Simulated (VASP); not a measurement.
# Hf (Im-3m) in VASP: further runs, part 2 of 2

VASP 6.6.1.

### Step 4. Single point, PBEsol

INCAR reads:

```
SYSTEM = Hf
PREC     = Accurate       ! precision mode
ENCUT    = 500            ! plane-wave cutoff, eV
EDIFF    = 1E-6           ! SCF threshold, eV
ISMEAR   = 0              ! smearing method
SIGMA    = 0.1            ! smearing width, eV
LREAL    = .False.        ! projectors in reciprocal space
LASPH    = .True.         ! aspherical terms in the spheres
NELM     = 120            ! most SCF steps
ALGO     = Normal         ! electronic algorithm
ISIF     = 2              ! what is computed and relaxed
LWAVE    = .False.        ! write WAVECAR
LCHARG   = .False.        ! write CHGCAR
GGA      = PS             ! functional
NBANDS   = 11             ! bands
GGA_COMPAT= .False.
```

KPOINTS reads:

```
Automatic mesh
0
Gamma
  18 18 18
  0 0 0
```

POSCAR reads:

```
Hf
1.0
   -1.7454785322      1.7454785322      1.7454785322
    1.7454785322     -1.7454785322      1.7454785322
    1.7454785322      1.7454785322     -1.7454785322
Hf
1
Direct
    0.0000000000      0.0000000000      0.0000000000
```

Potentials or basis: VASP PAW PBE potentials, release 64 (Hf_pv).

Launch:

```sh
$ cat potpaw_PBE.64/Hf_pv/POTCAR > POTCAR
$ mpirun -np 1 vasp_std > vasp.out
```

OUTCAR:

```text
SYSTEM = Hf
   PREC = Accurate
   ENCUT = 500
   EDIFF = 1E-6
   ISMEAR = 0
   LREAL = .False.
   LASPH = .True.
   NELM = 120
   ISIF = 2
   GGA = PS

 ion  position               nearest neighbor table
   1  0.000  0.000  0.000-

  LATTYP: Found a body centered cubic cell.
 ALAT       =     3.4909570644

  Lattice vectors:

 A1 = (  -1.7454785322,   1.7454785322,   1.7454785322)
 A2 = (   1.7454785322,  -1.7454785322,   1.7454785322)
 A3 = (   1.7454785322,   1.7454785322,  -1.7454785322)

Analysis of symmetry for initial positions (statically):
=====================================================================
 Subroutine PRICEL returns:
 Original cell was already a primitive cell.

 Routine SETGRP: Setting up the symmetry group for a
 body centered cubic supercell.

 Subroutine GETGRP returns: Found 48 space group operations
 (whereof 48 operations were pure point group operations)
 out of a pool of 48 trial point group operations.

The static configuration has the point symmetry O_h .

Analysis of symmetry for dynamics (positions and initial velocities):
=====================================================================
 Subroutine PRICEL returns:
 Original cell was already a primitive cell.

 Routine SETGRP: Setting up the symmetry group for a
 body centered cubic supercell.

 Subroutine GETGRP returns: Found 48 space group operations
 (whereof 48 operations were pure point group operations)
 out of a pool of 48 trial point group operations.

The dynamic configuration has the point symmetry O_h .

 Subroutine INISYM returns: Found 48 space group operations
 (whereof 48 operations are pure point group operations),
 and found     1 'primitive' translations

----------------------------------------------------------------------------------------

                                     Primitive cell

  volume of cell :      21.2718

  direct lattice vectors                    reciprocal lattice vectors
    -1.745478532  1.745478532  1.745478532     0.000000000  0.286454397  0.286454397
     1.745478532 -1.745478532  1.745478532     0.286454397  0.000000000  0.286454397
     1.745478532  1.745478532 -1.745478532     0.286454397  0.286454397  0.000000000

  length of vectors
     3.023257501  3.023257501  3.023257501     0.405107693  0.405107693  0.405107693

  position of ions in fractional coordinates (direct lattice)
     0.000000000  0.000000000  0.000000000

  ion indices of the primitive-cell ions
   primitive index   ion index
                 1           1

----------------------------------------------------------------------------------------

 KPOINTS: Automatic mesh

Automatic generation of k-mesh.
 Grid dimensions read from file:
 generate k-points for:   18   18   18

 Generating k-lattice:

  Cartesian coordinates                     Fractional coordinates (reciprocal lattice)
     0.000000000  0.015914133  0.015914133     0.055555556  0.000000000  0.000000000
     0.015914133  0.000000000  0.015914133     0.000000000  0.055555556  0.000000000
     0.015914133  0.015914133  0.000000000     0.000000000  0.000000000  0.055555556

  Length of vectors
     0.022505983  0.022505983  0.022505983

  Shift w.r.t. Gamma in fractional coordinates (k-lattice)
     0.000000000  0.000000000  0.000000000

 Subroutine IBZKPT returns following result:
 ===========================================

 Found    195 irreducible k-points:

 Following reciprocal coordinates:
            Coordinates               Weight
  0.000000  0.000000  0.000000      1.000000
  0.055556  0.000000  0.000000     12.000000
  0.111111  0.000000  0.000000     12.000000
  0.166667  0.000000  0.000000     12.000000
  0.222222  0.000000  0.000000     12.000000
  0.277778  0.000000  0.000000     12.000000
[... 16 lines left out ...]
  0.333333  0.111111  0.000000     48.000000
  0.388889  0.111111 -0.000000     48.000000
 [... further k-points ...]
   k-points           NKPTS =    195   k-points in BZ     NKDIM =    195   number of bands    NBANDS=     11
   number of dos      NEDOS =    301   number of ions     NIONS =      1
   total plane-waves  NPLWV =  13824
   dimension x,y,z NGX =    24 NGY =   24 NGZ =   24
   dimension x,y,z NGXF=    48 NGYF=   48 NGZF=   48
   ions per type =               1
   NGX,Y,Z   is equivalent  to a cutoff of  13.20, 13.20, 13.20 a.u.
   NGXF,Y,Z  is equivalent  to a cutoff of  26.39, 26.39, 26.39 a.u.
 SYSTEM =  Hf
   PREC   = accura    normal or accurate (medium, high low for compatibility)
   ISTART =      0    job   : 0-new  1-cont  2-samecut
   ICHARG =      2    charge: 1-file 2-atom 10-const
   ISPIN  =      1    spin polarized calculation?
   LNONCOLLINEAR =      F non collinear calculations
   LSORBIT =      F    spin-orbit coupling
   LASPH  =      T    aspherical Exc in radial PAW
   ENCUT  =  500.0 eV  36.75 Ry    6.06 a.u.   5.51  5.51  5.51*2*pi/ulx,y,z
   NELM   =    120;   NELMIN=  2; NELMDL= -5     # of ELM steps
   EDIFF  = 0.1E-05   stopping-criterion for ELM
   LREAL  =      F    real-space projection
   EDIFFG = 0.1E-04   stopping-criterion for IOM
   NSW    =      0    number of steps for IOM
   IBRION =     -1    ionic relax: 0-MD 1-quasi-New 2-CG
   NFREE  =      0    steps in history (QN), initial steepest desc. (CG)
   ISIF   =      2    stress and relaxation
   ISYM   =      2    0-nonsym 1-usesym 2-fastsym
   POTIM  = 0.5000    time-step for ionic-motion
   TEBEG  =    0.0;   TEEND  =   0.0 temperature during run
   PSTRESS=    0.0 pullay stress
   NELECT =      10.0000    total number of electrons
   NUPDOWN=      -1.0000    fix difference up-down
   EMIN   =  10.00;   EMAX   =-10.00  energy-range for DOS
   EFERMI =   0.00;   METHOD = LEGACY
   ISMEAR =     0;   SIGMA  =   0.10  broadening in eV -4-tet -1-fermi 0-gaus
   EFERMI_NEDOS =   21; number of points for ismear=-14 and -15
   IALGO  =     38    algorithm
   IMIX   =      4    mixing-type and parameters
     AMIX     =   0.40;   BMIX     =  1.00
     AMIX_MAG =   1.60;   BMIX_MAG =  1.00
  volume/ion in A,a.u.               =      21.27       143.55
  Fermi-wavevector in a.u.,A,eV,Ry     =   1.272937  2.405503 22.046461  1.620369
  Thomas-Fermi vector in A             =   2.405788
   LORBIT       =      0    0 simple, 1 ext, 2 COOP (PROOUT), +10 PAW based schemes
   GGA     = PS    functional components
   LHFCALC =     F    Hartree Fock is set to
   AEXX    =    0.0000 exact exchange contribution
   IVDW    =     0    specifies the selected vdW correction
   LEPSILON=     F    determine dielectric tensor
   LRPA    =     F    only Hartree local field effects (RPA)
 non-spin polarized calculation
 Gauss-broadening in eV      SIGMA  =   0.10
  energy-cutoff  :      500.00
  volume of cell :       21.27
 maximum number of plane-waves:       559
 NGX is ok and might be reduce to    24

 number of electron      10.0000000 magnetization

 number of electron       9.9999998 magnetization

 Free energy of the ion-electron system (eV)
  ---------------------------------------------------
  ext. energy  EPLUGINS =         0.00000000
  ---------------------------------------------------
  free energy    TOTEN  =       -10.33827435 eV

  energy without entropy =      -10.32880309  energy(sigma->0) =      -10.33353872

 E-fermi :   4.7502     XC(G=0): -11.6228

 val. band max:        4.7399348902   @ k =   0.2778   0.1111   0.0556
 cond. band min:       4.7507852535   @ k =   0.3333   0.1667   0.1667
 fundamental gap:      0.0108503634
 Fermi energy:         4.7502236504

 k-point     1 :       0.0000    0.0000    0.0000
  band No.  band energies     occupation
      1     -24.8244      2.00000
      2     -24.8244      2.00000
      3     -24.8244      2.00000
      4      -2.4468      2.00000
      5       6.3061      0.00000
      6       6.3061      0.00000
      7       6.3061      0.00000
      8       9.2494      0.00000
      9       9.2494      0.00000
     10      18.3219      0.00000
     11      18.3219      0.00000
[... 309 lines left out ...]
 k-point    24 :       0.3889    0.1111   -0.0000
  band No.  band energies     occupation
      1     -25.7379      2.00000
      2     -25.1643      2.00000
      3     -24.8730      2.00000
      4       1.5397      2.00000
      5       4.2364      2.00000
      6       5.4381      0.00000
      7       8.9609      0.00000
      8      10.2141      0.00000
      9      12.7657      0.00000
     10      15.3046      0.00000
     11      16.5329      0.00000

 [... further k-points ...]

------------------------ aborting loop because EDIFF is reached ----------------------------------------

  FORCE on cell =-STRESS in cart. coord.  units (eV):
  Direction    XX          YY          ZZ          XY          YZ          ZX
  --------------------------------------------------------------------------------------
  -------------------------------------------------------------------------------------
  Total       -0.0348054     -0.0348054     -0.0348054     -0.0000000      0.0000000      0.0000000
  in kB       -2.6215255     -2.6215255     -2.6215255     -0.0000000      0.0000000      0.0000000
  external PRESSURE =      -2.6215255 kB  Pullay stress =       0.0000000 kB

 VOLUME and BASIS-vectors are now :
 -----------------------------------------------------------------------------
  energy-cutoff  :      500.00
  volume of cell :       21.27
      direct lattice vectors                 reciprocal lattice vectors
    -1.745478532  1.745478532  1.745478532     0.000000000  0.286454397  0.286454397
     1.745478532 -1.745478532  1.745478532     0.286454397  0.000000000  0.286454397
     1.745478532  1.745478532 -1.745478532     0.286454397  0.286454397  0.000000000

 POSITION                                       TOTAL-FORCE (eV/Angst)
 -----------------------------------------------------------------------------------
      0.00000      0.00000      0.00000        -0.000000     -0.000000     -0.000000
 -----------------------------------------------------------------------------------
    total drift:                                0.000000      0.000000      0.000000

  FREE ENERGIE OF THE ION-ELECTRON SYSTEM (eV)
  ---------------------------------------------------
  free  energy   TOTEN  =       -10.3382743526 eV

  energy  without entropy=      -10.3288030895  energy(sigma->0) =      -10.33353872
```

It took 24 s on 1 thread of Intel Xeon 8481C, shared host; peak memory 0.17 GiB.

Results:

```yaml
Free_energy: -10.3383 eV
Pressure: -0.3 GPa
Band_gap_on_the_k_mesh: zero (bands 5 and 6 overlap by 2.24 eV)
```

Levels at points of the mesh, in eV from the Fermi level:
| k point | band 1 | band 2 | band 3 | band 4 | band 5 | band 6 | band 7 | band 8 | band 9 | band 10 |
| --- | --- | --- | --- | --- | --- | --- | --- | --- | --- | --- |
| (0.00, 0.00, 0.00) | -29.57 | -29.57 | -29.57 | -7.20 | 1.56 | 1.56 | 1.56 | 4.50 | 4.50 | 13.57 |
| (0.50, 0.00, 0.00) | -30.55 | -29.89 | -29.58 | -3.53 | -0.59 | 1.30 | 4.35 | 5.41 | 8.08 | 10.76 |
| (0.50, 0.50, 0.50) | -30.25 | -30.25 | -30.25 | -2.78 | -2.78 | 7.18 | 7.18 | 7.18 | 7.65 | 7.65 |

Caveat: the PAW data sets were made with another functional, which shifts forces and pressure a little; spin-orbit coupling is left out, which moves the levels of the heavy elements.

The gap in the log of VASP goes by the Fermi energy; the results here count the filled bands.